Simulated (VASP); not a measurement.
A run of VASP 6.6.1:

INCAR

```
SYSTEM = PtS2
  PREC = Accurate
  ENCUT = 400
  EDIFF = 1E-6
  ISMEAR = 0
  SIGMA = 0.03
  LREAL = .FALSE.
  LASPH = .TRUE.
  NELM = 120
  ALGO = Normal
  ISIF = 2
  LWAVE = .FALSE.
  LCHARG = .TRUE.
  LDIPOL = .TRUE.
  IDIPOL = 3
  DIPOL = 0.5 0.5 0.287
  GGA = RE
  IVDW = 12
  LELF = .TRUE.
  LVHAR = .TRUE.
  LVACPOTAV = .TRUE.
  NBANDS = 18
  GGA_COMPAT = .FALSE.
  NELMDL = -8
```

The input KPOINTS:

```
Automatic mesh
0
G
  12 12 1
  0 0 0
```

Contents of POSCAR:

```
PtS2
1.0
    3.5244169495      0.0000000000      0.0000000000
   -1.7622084748      3.0522346118      0.0000000000
    0.0000000000      0.0000000000     28.7200000024
S Pt
2 1
Direct
    0.3333333333      0.6666666667      0.2428629131
    0.6666666667      0.3333333333      0.3302568640
    0.0000000000      0.0000000000      0.2865598886
```

Potentials or basis: VASP PAW PBE potentials, release 64 (S, Pt).

Command:

```sh
$ cat potpaw_PBE.64/S/POTCAR potpaw_PBE.64/Pt/POTCAR > POTCAR
$ mpirun -np 1 vasp_std > vasp.out
```

Hardware: 1 thread of Intel Xeon 8259CL (shared host).

Question: How long does it take, and how much memory?

Answer: It took 2.2 min on 1 thread of Intel Xeon 8259CL, with other jobs on the host, peak memory 0.35 GiB. Counts: scf iterations 26, k points 19.
